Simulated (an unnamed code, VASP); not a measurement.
Two plane-wave programs on Na6S

Contents of INCAR:

```
ALGO = Normal
EDIFF = 1E-6
EDIFFG = -0.01
ENCUT = 600
GGA = PE
IBRION = 2
ISIF = 3
ISMEAR = 0
LASPH = True
LCHARG = False
LREAL = False
LWAVE = False
NELM = 80
NSW = 100
PREC = Accurate
SIGMA = 0.1
```

Contents of KPOINTS:

```
k-points
0
Gamma
  6 6 6
```

File POSCAR:

```
Na6S
1.0
   -4.1987217270      4.1987217270      4.1987217270
    4.1987217270     -4.1987217270      4.1987217270
    4.1987217270      4.1987217270     -4.1987217270
Na S
6 1
Direct
    0.6850813940      0.6850813940      0.0000000000
    0.3149186060      0.3149186060      0.0000000000
    0.0000000000      0.3149186060      0.3149186060
    0.0000000000      0.6850813940      0.6850813940
    0.6850813940      0.0000000000      0.6850813940
    0.3149186060      0.0000000000      0.3149186060
    0.0000000000      0.0000000000      0.0000000000
```

Input for the unnamed code:

```yaml
crystal:
  lattice:
    - [-4.198721727, 4.198721727, 4.198721727]
    - [4.198721727, -4.198721727, 4.198721727]
    - [4.198721727, 4.198721727, -4.198721727]
  atoms:
    - { symbol: Na, position: [0.685081394, 0.685081394, 0.0] }
    - { symbol: Na, position: [0.314918606, 0.314918606, 0.0] }
    - { symbol: Na, position: [0.0, 0.314918606, 0.314918606] }
    - { symbol: Na, position: [0.0, 0.685081394, 0.685081394] }
    - { symbol: Na, position: [0.685081394, 0.0, 0.685081394] }
    - { symbol: Na, position: [0.314918606, 0.0, 0.314918606] }
    - { symbol: S, position: [0.0, 0.0, 0.0] }
basis:
  ecutwfc: 420
kpoints:
  mp_grid: { grid: [6, 6, 6] }
hamiltonian:
  xc: pbe
scf:
  occupations: { method: gaussian, width: 0.1 }
output:
  forces: true
  stress: true
  eigenvalues: true
relax:
  adjacent_minimum: "off"
  f_tol: 0.01
  max_steps: 80
  cell: { stress_tol: 0.05 }
```

Change from the starting cell: species swapped into the MoF6 type (Im-3m, No. 229).

Alike in both runs: task relaxation of cell and atoms; functional PBE; k mesh 6 × 6 × 6; occupations gaussian, width 0.1 eV; no spin polarisation.

|  | VASP | unnamed code |
| --- | --- | --- |
| version | VASP 6.6.1 | unnamed code |
| potentials or method | VASP PAW PBE potentials, release 64 (Na_pv, S) | scalar-relativistic, plane waves, PAW |
| plane-wave cutoff (eV) | 600 | 420 |
| valence electrons in the cell | 48 | 60 |

|  | VASP | unnamed code | unnamed code less VASP |
| --- | --- | --- | --- |
| gap on the k mesh at the Fermi level, each at its own relaxed structure (eV) | none | none | - |
| relaxed volume (Å³/atom) | 43.48 | 43.47 | -0.007 |
| relaxed length of the cell vector where the two differ most in proportion (Å) | 7.339 | 7.339 | -0.0004 |

A gap of «none» marks a metal or a gap that the smearing closes. VASP's potentials hold 48 valence electrons a cell and the unnamed code's 60, so a difference there can come from the potentials and not from the codes.

Cost of the runs:

|  | unnamed code | VASP |
| --- | --- | --- |
| wall time | 33 s | not given |
| run on | 1 thread | 1 core |
| processor | Arm Neoverse V1 | Intel Xeon 8259CL |
| launch command | `dft run input.yaml --threads 1 --pin off --max-ram 2048MiB --backend cpu --events-out ev --progress --plain --runs-dir out` | `mpirun -np 1 vasp_std > vasp.out` |

Each run was timed once on a host shared with other jobs, which can slow it. The unnamed code's time covers its whole relaxation, of 4 steps. The unnamed code was a development build.
